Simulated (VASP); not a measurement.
Write the native input for VASP 6.6.1 that does the following.

```yaml
Task: single point
Functional: r2SCAN
Potentials_or_basis: VASP PAW PBE potentials, release 64 (Li_sv, Br, Cl)
Cutoff: 520 eV
k_mesh: 3 × 3 × 3, shifted
Occupations: gaussian, width 0.0698 eV
Spin: no spin polarisation
Dipole_correction: no
Further_INCAR_settings: LREAL = Auto; ALGO = Normal; EDIFF = 1e-06; NBANDS = 54
```

The system is Li2BrCl.

```xyz
16
Lattice="7.1075 -0.0974 -0.0726 -0.1134 7.6960 0.0701 -0.0779 0.0646 7.1414" Properties=species:S:1:pos:R:3 pbc="T T T"
Li    2.4900    2.7887    0.3081
Li    1.1885    0.9257    4.3880
Li    0.7435    4.9981    4.0237
Li    2.1676    6.7522    0.8255
Li    6.0489    1.3648    6.8623
Li    4.8251    2.9414    2.8387
Li    4.3624    6.6183    3.3703
Li    5.5011    4.4977    6.2990
Br    1.2348    4.9784    6.5199
Br    1.7881    2.8997    2.7341
Br    5.1156    6.8292    0.6360
Br    5.5182    0.9420    4.1040
Cl    1.3596    0.9402    6.6609
Cl    1.9438    6.7166    3.1383
Cl    4.9750    2.8356    0.4352
Cl    5.3932    4.6517    4.0507
```

These files were run (other wordings do the same):

POSCAR

```
Li2BrCl
1.0
    7.1074731000     -0.0974073400     -0.0725670400
   -0.1134095700      7.6959588700      0.0700988900
   -0.0778607400      0.0645907400      7.1413639200
Li Br Cl
8 4 4
Direct
    0.3566560000      0.3665130000      0.0431660000
    0.1758240000      0.1173460000      0.6150840000
    0.1210380000      0.6462890000      0.5583190000
    0.3202270000      0.8805010000      0.1102100000
    0.8645400000      0.1801640000      0.9679340000
    0.6894520000      0.3875690000      0.4007090000
    0.6327060000      0.8640310000      0.4698930000
    0.7930450000      0.5870380000      0.8843420000
    0.1939250000      0.6417090000      0.9086530000
    0.2617710000      0.3768860000      0.3818150000
    0.7350070000      0.8959390000      0.0877280000
    0.7847990000      0.1274490000      0.5814090000
    0.2033790000      0.1169070000      0.9336460000
    0.2921640000      0.8727970000      0.4338550000
    0.7066880000      0.3768570000      0.0644220000
    0.7747630000      0.6094700000      0.5691080000
```

INCAR.step1

```
PREC = Accurate
ENCUT = 520
ISMEAR = 0
SIGMA = 0.0698
LREAL = Auto
LASPH = T
NELM = 100
NBANDS = 54
GGA = PE
ALGO = Normal
EDIFF = 1E-4
LWAVE = T
LCHARG = F
```

INCAR.step2

```
PREC = Accurate
ENCUT = 520
EDIFF = 1E-6
ISMEAR = 0
SIGMA = 0.0698
LREAL = Auto
LASPH = T
NELM = 100
ALGO = Normal
ISIF = 2
LWAVE = F
LCHARG = F
METAGGA = R2SCAN
LMIXTAU = T
NBANDS = 54
ISTART = 1
```

KPOINTS

```
Automatic mesh
0
Gamma
  3 3 3
  0 0.5 0
```

Potentials or basis: VASP PAW PBE potentials, release 64 (Li_sv, Br, Cl).

Command:

```console
$ cat potpaw_PBE.64/Li_sv/POTCAR potpaw_PBE.64/Br/POTCAR potpaw_PBE.64/Cl/POTCAR > POTCAR
$ cp INCAR.step1 INCAR
$ mpirun -np 1 vasp_std > vasp.out
$ cp INCAR.step2 INCAR
$ mpirun -np 1 vasp_std > vasp.out
```

Results of the run:

```yaml
Largest_force: 1.701 eV/Å
Band_gap_on_the_k_mesh: 5.32 eV, indirect (the least direct gap lies 4.5 meV higher)
```

Caveat: the PAW data sets were made with another functional, which shifts forces and pressure a little.

Run time: 46 min on 1 thread of AMD EPYC 7R43 64-Core Processor (Zen 3) (shared host), peak memory 0.5 GiB.
